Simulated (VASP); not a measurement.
**BP: single point with PBE+D3(BJ)**

BP, a slab with vacuum:

```
B P
1.0
     3.20598    0.00000    0.00000
    -1.60299    2.77646    0.00000
     0.00000    0.00000   17.50000
B P
2 2
Cartesian
  0.0000 1.8510 4.5000
  4.2746 -0.6170 7.4800
  1.6030 0.9255 4.5000
  5.8776 -1.5425 7.4800
```

This cell differs from its parent crystal: layers slid over each other.

```
Program             : VASP 6.6.1
Task                : single point
Functional          : PBE
Dispersion          : D3(BJ)
Potentials or basis : VASP PAW PBE potentials, release 64 (B, P)
Cutoff              : 420 eV
k mesh              : 9 × 9 × 1
Occupations         : gaussian, width 0.05 eV
Spin                : no spin polarisation
```

```
Largest force              : 0.706 eV/Å
Band gap on the k mesh     : 0.37 eV
Dispersion energy per atom : -0.202 eV
```

Forces in eV/Å, atoms in the order of the input:
```
B   -0.204  0.118 -0.194
B    0.176 -0.102  0.292
P    0.476 -0.275 -0.443
P   -0.448  0.259  0.346
```

Levels at points of the mesh, in eV from the valence-band top:
```tsv
k point	band 4	band 5	band 6	band 7	band 8	band 9	band 10	band 11	band 12	band 13
(0.00, 0.00, 0.00)	-2.99	-2.12	-2.08	-1.95	-1.88	3.70	4.10	4.16	4.37	4.49
```

Run time: 66 s on 1 thread of Intel Xeon 8481C (shared host), peak memory 0.26 GiB.

Caveat: the cell differs from its parent crystal (layers slid over each other); semilocal functionals underestimate gaps, and a narrow one can read as zero.
